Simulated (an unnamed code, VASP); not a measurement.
One calculation of C4S, two programs

File INCAR:

```
ALGO = Normal ; EDIFF = 1E-7
EDIFFG = -0.04 ; ENCUT = 600
GGA = PE ; IBRION = 2
ISIF = 3 ; ISMEAR = 0
LASPH = True ; LCHARG = False
LREAL = False ; LWAVE = False
NELM = 60 ; NSW = 90
PREC = Accurate ; SIGMA = 0.1
```

KPOINTS

```
k-points
0
Gamma
  6 6 6
```

POSCAR

```
C4S
1.0
   -2.6183882000      2.6183882000      2.6183882000
    2.6183882000     -2.6183882000      2.6183882000
    2.6183882000      2.6183882000     -2.6183882000
C S
4 1
Direct
    0.4360554800      0.4360554800      0.4360554800
    0.5639445200      0.0000000000      0.0000000000
    0.0000000000      0.0000000000      0.5639445200
    0.0000000000      0.5639445200      0.0000000000
    0.0000000000      0.0000000000      0.0000000000
```

Input for the unnamed code:

```yaml
crystal:
  lattice:
    - [-2.6183882, 2.6183882, 2.6183882]
    - [2.6183882, -2.6183882, 2.6183882]
    - [2.6183882, 2.6183882, -2.6183882]
  atoms:
    - { symbol: C, position: [0.43605548, 0.43605548, 0.43605548] }
    - { symbol: C, position: [0.56394452, 0.0, 0.0] }
    - { symbol: C, position: [0.0, 0.0, 0.56394452] }
    - { symbol: C, position: [0.0, 0.56394452, 0.0] }
    - { symbol: S, position: [0.0, 0.0, 0.0] }
basis:
  ecutwfc: 420
kpoints:
  mp_grid: { grid: [6, 6, 6] }
hamiltonian:
  xc: pbe
scf:
  occupations: { method: gaussian, width: 0.1 }
  lower_state_search: "off"
output:
  forces: true
  stress: true
  eigenvalues: true
relax:
  adjacent_minimum: "off"
  f_tol: 0.04
  max_steps: 70
  cell: { stress_tol: 0.4 }
```

Alike in both runs: task relaxation of cell and atoms; functional PBE; k mesh 6 × 6 × 6; occupations gaussian, width 0.1 eV; no spin polarisation.

|  | VASP | unnamed code |
| --- | --- | --- |
| version | VASP 6.6.1 | unnamed code |
| potentials or method | VASP PAW PBE potentials, release 64 (C, S), cutoff 600 eV | scalar-relativistic, plane waves, PAW |
| valence electrons in the cell | 22 | 22 |

|  | VASP | unnamed code | unnamed code less VASP |
| --- | --- | --- | --- |
| gap on the k mesh at the Fermi level, each at its own relaxed structure (eV) | none | none | - |
| relaxed volume (Å³/atom) | 8.95 | 9.01 | +0.054 |
| relaxed length of the cell vector where the two differ most in proportion (Å) | 3.874 | 3.882 | +0.0078 |

A gap of «none» marks a metal or a gap that the smearing closes.

Noted on VASP's run: the volume moved by over 15 %.

Cost of the runs:

|  | unnamed code | VASP |
| --- | --- | --- |
| wall time | 16 s | not given |
| run on | 1 thread | 1 core |
| processor | Arm Neoverse V2 | Intel Xeon Platinum 8259CL (Skylake/Cascade Lake) |
| launch command | `dft run input.yaml --threads 1 --pin off --max-ram 2048MiB --backend cpu --events-out ev --progress --plain --runs-dir out` | `mpirun -np 1 vasp_std > vasp.out` |

Each run was timed once on a host shared with other jobs, which can slow it. The unnamed code's time covers its whole relaxation, of 7 steps. The unnamed code was a development build. These times show the scale of the cost.
